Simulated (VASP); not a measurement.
## K4Lu4S7 (a cell with a defect): single point with PBE

The system is K4Lu4S7 (a cell with a defect).

```
CELL_PARAMETERS angstrom
7.94979 0.00000 0.00000
-3.97489 6.88472 0.00000
-1.98745 1.14745 7.33813
ATOMIC_POSITIONS crystal
Lu 0.26832 0.26032 0.48306
Lu 0.26903 0.77268 0.47686
Lu 0.77113 0.24489 0.51539
Lu 0.77257 0.76412 0.50916
K 0.93792 0.94529 0.02769
K 0.00096 0.50027 0.00046
K 0.46779 0.00707 0.97162
K 0.46204 0.47661 0.97848
S 0.40298 0.12360 0.29643
S 0.09780 0.25909 0.72414
S 0.40522 0.62905 0.29839
S 0.63146 0.39235 0.69767
S 0.89046 0.12273 0.29728
S 0.60193 0.86917 0.70194
S 0.89763 0.60664 0.32499
```

```yaml
Program: VASP 6.6.1
Task: single point
Functional: PBE
Potentials_or_basis: VASP PAW PBE potentials, release 64 (Lu, K_sv, S)
Cutoff: 520 eV
k_mesh: 2 × 2 × 2
Occupations: methfessel-paxton, width 0.15 eV
Spin: no spin polarisation
```

```yaml
Pressure: 0.6 GPa
Largest_force: 1.073 eV/Å
Band_gap_on_the_k_mesh: 0.29 eV
```

Forces on the atoms (eV/Å):
```
Lu  -0.063 -0.190  0.098
Lu  -0.131 -0.031  0.136
Lu  -0.087 -0.053 -0.056
Lu   0.014 -0.206 -0.078
K    0.246  0.086 -0.132
K    0.094 -0.081 -0.057
K    0.072 -0.073  0.036
K    0.175  0.140  0.163
S    0.008 -0.105 -0.056
S   -0.455  0.971 -0.029
S   -0.056 -0.115  0.083
S    0.026 -0.097 -0.002
S    0.028 -0.116  0.019
S    0.113 -0.029  0.015
S    0.015 -0.102 -0.139
```

Stress tensor (GPa, compression positive):
```
-0.29  0.01 -0.54
 0.01  0.79  0.19
-0.54  0.19  1.18
```

Levels at points of the mesh, in eV from the valence-band top:
```
           k point  band 86  band 87  band 88  band 89  band 90  band 91  band 92  band 93
(0.00, 0.00, 0.00)    -2.73    -2.59    -2.46    -0.55     0.30     0.58     0.79     1.56
(0.50, 0.00, 0.00)    -2.89    -2.82    -2.56    -0.17     0.80     0.83     1.19     1.32
(0.00, 0.50, 0.00)    -2.91    -2.73    -2.61    -0.04     0.79     0.95     1.11     1.40
(0.50, 0.50, 0.00)    -2.90    -2.86    -2.59    -0.09     0.74     1.01     1.25     1.33
(0.00, 0.00, 0.50)    -2.94    -2.64    -2.48    -0.23     0.29     0.33     0.76     1.52
(0.50, 0.00, 0.50)    -2.93    -2.86    -2.66    -0.14     0.61     0.90     1.03     1.38
(0.00, 0.50, 0.50)    -2.93    -2.80    -2.72     0.00     0.77     0.87     0.96     1.32
(0.50, 0.50, 0.50)    -2.91    -2.75    -2.56    -0.13     0.74     0.86     1.05     1.21
```

It took 34 min on 1 thread of Intel Xeon 8259CL (shared host), peak memory 0.66 GiB.

Caveat: the k points lie up to 0.46 Å⁻¹ apart; spin-orbit coupling is left out, which moves the levels of the heavy elements.
